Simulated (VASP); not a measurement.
# TaH2Os2 (P6/mmm) in VASP: single point with PBE

Aim: the single point of TaH2Os2 with PBE.

Everything below comes from runs of VASP 6.6.1. Logs are shortened: lines on timing, memory, paths and dates and some standing lists are left out, and cuts for length are marked.

## Step 1: The cell of the first run

The structure is hexagonal, space group P6/mmm (No. 191). The conventional cell has a = 3.753 Å, b = 3.753 Å, c = 3.831 Å, α = 90.00°, β = 90.00°, γ = 120.00°. Within 2.5 Å of Os (site symmetry -6m2) lie 2 H at 1.92 Å and 3 Os at 2.17 Å. H (site symmetry -6m2) has 2 Os at 1.92 Å and 3 Ta at 2.17 Å and 3 H at 2.17 Å within 2.5 Å. Within 2.9 Å of Ta (site symmetry 6/mmm) lie 6 H at 2.17 Å and 12 Os at 2.89 Å.

## Step 2: Single point, PBE, non-collinear spin, zero start, spin-orbit coupling

The input, INCAR:

```
ALGO     = Normal         # electronic algorithm
EDIFF    = 1E-6           # SCF threshold, eV
ENCUT    = 600            # plane-wave cutoff, eV
GGA      = PE             # functional
GGA_COMPAT= False        
ISIF     = 2              # what is computed and relaxed
ISMEAR   = -1             # smearing method
LASPH    = True           # aspherical terms in the spheres
LCHARG   = False          # write CHGCAR
LMAXMIX  = 4              # l up to which the mixer works
LORBIT   = 11             # projections on sites
LORBMOM  = True         
LREAL    = False          # projectors in reciprocal space
LSORBIT  = True           # spin-orbit coupling
LWAVE    = False          # write WAVECAR
MAGMOM   = 0 0 0 0 0 0 0 0 0 0 0 0 0 0 0 # initial moments
NBANDS   = 44             # bands
NELM     = 200            # most SCF steps
PREC     = Accurate       # precision mode
SIGMA    = 0.1            # smearing width, eV
```

The input, KPOINTS:

```
k-points
0
Gamma
  6 6 5
```

The input, POSCAR:

```
TaH2Os2
1.0
    3.7526879962      0.0000002887      0.0000000000
   -1.8763442481      3.2499229929      0.0000000000
    0.0000000000      0.0000000000      3.8312320000
Os H Ta
2 2 1
Direct
    0.3333333333      0.6666666667      0.5000000000
    0.6666666667      0.3333333333      0.5000000000
    0.6666666667      0.3333333333      0.0000000000
    0.3333333333      0.6666666667      0.0000000000
    0.0000000000      0.0000000000      0.0000000000
```

Potentials or basis: VASP PAW PBE potentials, release 64 (Os, H, Ta_pv).

Command:

```
$ cat potpaw_PBE.64/Os/POTCAR potpaw_PBE.64/H/POTCAR potpaw_PBE.64/Ta_pv/POTCAR > POTCAR
$ mpirun -np 1 vasp_ncl > vasp.out
```

OUTCAR:

```text
EDIFF = 1E-6
   ENCUT = 600
   GGA = PE
   ISIF = 2
   ISMEAR = -1
   LASPH = True
   LORBIT = 11
   LREAL = False
   LSORBIT = True
   NELM = 200
   PREC = Accurate

 ion  position               nearest neighbor table
   1  0.333  0.667  0.500-   4 1.92   4 1.92   2 2.17   2 2.17   2 2.17   5 2.89   5 2.89   5 2.89
                             5 2.89   5 2.89   5 2.89
   2  0.667  0.333  0.500-   3 1.92   3 1.92   1 2.17   1 2.17   1 2.17   5 2.89   5 2.89   5 2.89
                             5 2.89   5 2.89   5 2.89
   3  0.667  0.333  0.000-   2 1.92   2 1.92   5 2.17   5 2.17   5 2.17
   4  0.333  0.667  0.000-   1 1.92   1 1.92   5 2.17   5 2.17   5 2.17
   5  0.000  0.000  0.000-   3 2.17   4 2.17   3 2.17   4 2.17   3 2.17   4 2.17   1 2.89   2 2.89
                             1 2.89   2 2.89   2 2.89   1 2.89   2 2.89   1 2.89   2 2.89   1 2.89

  LATTYP: Found a hexagonal cell.
 ALAT       =     3.7526879962
 C/A-ratio  =     1.0209300650

  Lattice vectors:

 A1 = (   3.7526879962,   0.0000002887,   0.0000000000)
 A2 = (  -1.8763442481,   3.2499229929,   0.0000000000)
 A3 = (   0.0000000000,   0.0000000000,   3.8312320000)

Analysis of symmetry for initial positions (statically):
=====================================================================
 Subroutine PRICEL returns:
 Original cell was already a primitive cell.

 Routine SETGRP: Setting up the symmetry group for a
 hexagonal supercell.

 Subroutine GETGRP returns: Found 24 space group operations
 (whereof 24 operations were pure point group operations)
 out of a pool of 24 trial point group operations.

The static configuration has the point symmetry D_6h.

Analysis of symmetry for dynamics (positions and initial velocities):
=====================================================================
 Subroutine PRICEL returns:
 Original cell was already a primitive cell.

 Routine SETGRP: Setting up the symmetry group for a
 hexagonal supercell.

 Subroutine GETGRP returns: Found 24 space group operations
 (whereof 24 operations were pure point group operations)
 out of a pool of 24 trial point group operations.

The dynamic configuration has the point symmetry D_6h.

Analysis of structural, dynamic, and magnetic symmetry:
=====================================================================
 Subroutine PRICEL returns:
 Original cell was already a primitive cell.

 Routine SETGRP: Setting up the symmetry group for a
 hexagonal supercell.

 Subroutine GETGRP returns: Found 24 space group operations
 (whereof 24 operations were pure point group operations)
 out of a pool of 24 trial point group operations.

[... 1118 lines left out ...]
  free  energy   TOTEN  =       -36.4252035684 eV

  energy  without entropy=      -36.3534430451  energy(sigma->0) =      -36.38932331

 orbital moment (x)

 # of ion     p       d       tot
 ----------------------------------------
  1         0.000  -0.000  -0.000
  2        -0.000  -0.000  -0.000
  3         0.000   0.000   0.000
  4         0.000   0.000   0.000
  5        -0.000  -0.000  -0.000
 ----------------------------------------
           -0.000  -0.000  -0.000

 orbital moment (y)

 # of ion     p       d       tot
 ----------------------------------------
  1         0.000   0.000   0.000
  2         0.000   0.000   0.000
  3         0.000   0.000   0.000
  4         0.000   0.000   0.000
  5        -0.000   0.000   0.000
 ----------------------------------------
            0.000   0.000   0.000

 orbital moment (z)

 # of ion     p       d       tot
 ----------------------------------------
  1         0.000   0.000   0.000
  2         0.000   0.000   0.000
  3        -0.000   0.000  -0.000
  4        -0.000   0.000  -0.000
  5        -0.000   0.000   0.000
 ----------------------------------------
           -0.000   0.000   0.000

 Spin-Orbit-Coupling matrix elements

 Ion:    1  E_soc:     -0.7115577
 l=   1
     0.0000000    -0.0521207    -0.0617170
    -0.0521207     0.0000000    -0.0521207
    -0.0617170    -0.0521207     0.0000000
 l=   2
     0.0000000    -0.0134534     0.0000000    -0.0134534    -0.0483330
    -0.0134534     0.0000000    -0.0381956    -0.0112825    -0.0134534
     0.0000000    -0.0381956     0.0000000    -0.0381956     0.0000000
    -0.0134534    -0.0112825    -0.0381956     0.0000000    -0.0134534
    -0.0483330    -0.0134534     0.0000000    -0.0134534     0.0000000
 l=   3
     0.0000000     0.0000000     0.0000000     0.0000000     0.0000000     0.0000000     0.0000000
     0.0000000     0.0000000     0.0000000     0.0000000     0.0000000     0.0000000     0.0000000
     0.0000000     0.0000000     0.0000000     0.0000000     0.0000000     0.0000000     0.0000000
     0.0000000     0.0000000     0.0000000     0.0000000     0.0000000     0.0000000     0.0000000
[... 69 lines left out ...]
 l=   2
     0.0000000    -0.0044693     0.0000000    -0.0044693    -0.0201000
    -0.0044693     0.0000000    -0.0154440    -0.0041434    -0.0044693
     0.0000000    -0.0154440     0.0000000    -0.0154440     0.0000000
    -0.0044693    -0.0041434    -0.0154440     0.0000000    -0.0044693
    -0.0201000    -0.0044693     0.0000000    -0.0044693     0.0000000
 l=   3
     0.0000000     0.0000000     0.0000000     0.0000000     0.0000000     0.0000000     0.0000000
     0.0000000     0.0000000     0.0000000     0.0000000     0.0000000     0.0000000     0.0000000
     0.0000000     0.0000000     0.0000000     0.0000000     0.0000000     0.0000000     0.0000000
     0.0000000     0.0000000     0.0000000     0.0000000     0.0000000     0.0000000     0.0000000
     0.0000000     0.0000000     0.0000000     0.0000000     0.0000000     0.0000000     0.0000000
     0.0000000     0.0000000     0.0000000     0.0000000     0.0000000     0.0000000     0.0000000
     0.0000000     0.0000000     0.0000000     0.0000000     0.0000000     0.0000000     0.0000000

 total charge

# of ion       s       p       d       tot
------------------------------------------
    1        0.864   1.004   6.559   8.427
    2        0.864   1.004   6.559   8.427
    3        0.523   0.037   0.000   0.560
    4        0.523   0.037   0.000   0.560
    5        0.302   6.182   2.434   8.917
--------------------------------------------------
tot          3.075   8.265  15.552  26.892

 magnetization (x)

# of ion       s       p       d       tot
------------------------------------------
    1        0.000   0.000   0.000   0.000
    2        0.000   0.000   0.000   0.000
    3        0.000   0.000   0.000   0.000
    4        0.000   0.000   0.000   0.000
    5       -0.000   0.000   0.000  -0.000
--------------------------------------------------
tot          0.000   0.000   0.000   0.000

 magnetization (y)

# of ion       s       p       d       tot
------------------------------------------
    1        0.000  -0.000   0.000   0.000
    2        0.000   0.000   0.000   0.000
    3        0.000  -0.000   0.000  -0.000
    4        0.000  -0.000   0.000  -0.000
    5       -0.000  -0.000   0.000  -0.000
--------------------------------------------------
tot          0.000  -0.000   0.000   0.000

 magnetization (z)

# of ion       s       p       d       tot
------------------------------------------
    1        0.000   0.000   0.000   0.000
    2        0.000   0.000   0.000   0.000
    3        0.000   0.000   0.000   0.000
    4        0.000   0.000   0.000   0.000
    5        0.000  -0.000   0.000   0.000
--------------------------------------------------
tot          0.000  -0.000   0.000   0.000
```

OSZICAR:

```text
N       E                     dE             d eps       ncg     rms          rms(c)
DAV:   1     0.295281204587E+03    0.29528E+03   -0.15264E+04  1848   0.148E+03
DAV:   2    -0.180013456751E+02   -0.31328E+03   -0.29619E+03  1852   0.492E+02
DAV:   3    -0.378819582353E+02   -0.19881E+02   -0.18616E+02  2340   0.111E+02
DAV:   4    -0.385091723477E+02   -0.62721E+00   -0.61787E+00  2264   0.190E+01
DAV:   5    -0.385196745213E+02   -0.10502E-01   -0.10486E-01  2240   0.214E+00    0.376E+01
DAV:   6    -0.369315204729E+02    0.15882E+01   -0.22336E+00  2204   0.107E+01    0.215E+01
DAV:   7    -0.366684087167E+02    0.26311E+00   -0.19715E+00  2544   0.957E+00    0.592E+00
DAV:   8    -0.364362753573E+02    0.23213E+00   -0.84154E-01  2404   0.692E+00    0.212E+00
DAV:   9    -0.364268581452E+02    0.94172E-02   -0.32460E-02  2140   0.147E+00    0.978E-01
DAV:  10    -0.364252686437E+02    0.15895E-02   -0.92035E-03  2180   0.708E-01    0.174E-01
DAV:  11    -0.364252242582E+02    0.44385E-04   -0.82868E-04  2176   0.238E-01    0.757E-02
DAV:  12    -0.364252065344E+02    0.17724E-04   -0.64774E-05  2232   0.676E-02    0.266E-02
DAV:  13    -0.364252053306E+02    0.12038E-05   -0.44414E-06  2216   0.167E-02    0.834E-03
DAV:  14    -0.364252039634E+02    0.13672E-05   -0.16982E-06  1660   0.111E-02    0.406E-03
DAV:  15    -0.364252035684E+02    0.39498E-06   -0.14026E-07  1084   0.359E-03
   1 F= -.36425204E+02 E0= -.36389323E+02  d E =-.717605E-01  mag=    -0.0000     0.0000    -0.0000
```

stdout:

```text
POSCAR found type information on POSCAR OsH Ta
 POSCAR found :  3 types and       5 ions
 scaLAPACK will be used
 LDA part: xc-table for (Slater+PW92), standard interpolation
 POSCAR, INCAR and KPOINTS ok, starting setup
 FFT: planning ... GRIDC
 FFT: planning ... GRID_SOFT
 FFT: planning ... GRID
 WAVECAR not read
 entering main loop
```

Run time: 2.3 min. Hardware: 1 thread of Intel Xeon (Emerald Rapids), shared host; peak memory 0.33 GiB.

What came out:

| Property | Result |
| --- | --- |
| Free energy | -36.4252 eV |
| Pressure | 95.3 GPa |
| Net moment | 0.00 μB per cell |
| Valence electrons inside the program's atomic spheres | Os 8.43; H 0.56; Ta 8.92 |

Moments on the atoms (μB; x, y, z):
```
Os  0.00 0.00 0.00
Os  0.00 0.00 0.00
H   0.00 0.00 0.00
H   0.00 0.00 0.00
Ta  0.00 0.00 0.00
```

Caveat: the stress differs along the axes, from 24 to 131 GPa.
